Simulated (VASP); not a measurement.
Runs of VASP 6.6.1 on HgTe. The structure is that of space group F-43m (No. 216), or close to it. The cells are those of the table. 

| level | cell | cutoff (eV) | gap on the mesh (eV) | pressure (GPa) |
| --- | --- | --- | --- | --- |
| r2SCAN | a = 4.698 Å, angles 60.0°, 2 atoms | 550 | none | -1.1 |
| PBE | a = 4.751 Å, angles 60.0°, 2 atoms | 500 | none | -0.9 |
| r2SCAN | a = 4.652 Å, angles 60.0°, 2 atoms | 550 | none | 0.0 |
| PBE | a = 4.705 Å, angles 60.0°, 2 atoms | 500 | none | (a) |

Alike in all rows: task single point; potentials or basis VASP PAW PBE potentials, release 64 (Hg, Te); no spin polarisation; k mesh 6 × 6 × 6; smearing fermi-dirac 0.02 eV.

Question: Fill in the values left out.

Answer: (a) 0.1.

Caveats: semilocal functionals underestimate gaps, and a narrow one can read as zero; spin-orbit coupling is left out, which moves the levels of the heavy elements; the PAW data sets were made with another functional, which shifts forces and pressure a little (at least some runs).

A k mesh can miss the band edges, and the runs leave out spin-orbit coupling on Hg, Te.

A gap of «none» marks levels without a gap at the run's occupations.

Wall-clock times with 2 atoms in the input: PBE single point (2 runs), 18 to 22 s each; r2SCAN single point (2 runs), 80 to 82 s each. They ran on one MPI rank of Intel Xeon (Emerald Rapids) or Intel Xeon 8481C. The times give a sense of scale, and aren't a controlled comparison. The hosts were shared with other jobs, which can slow a run.
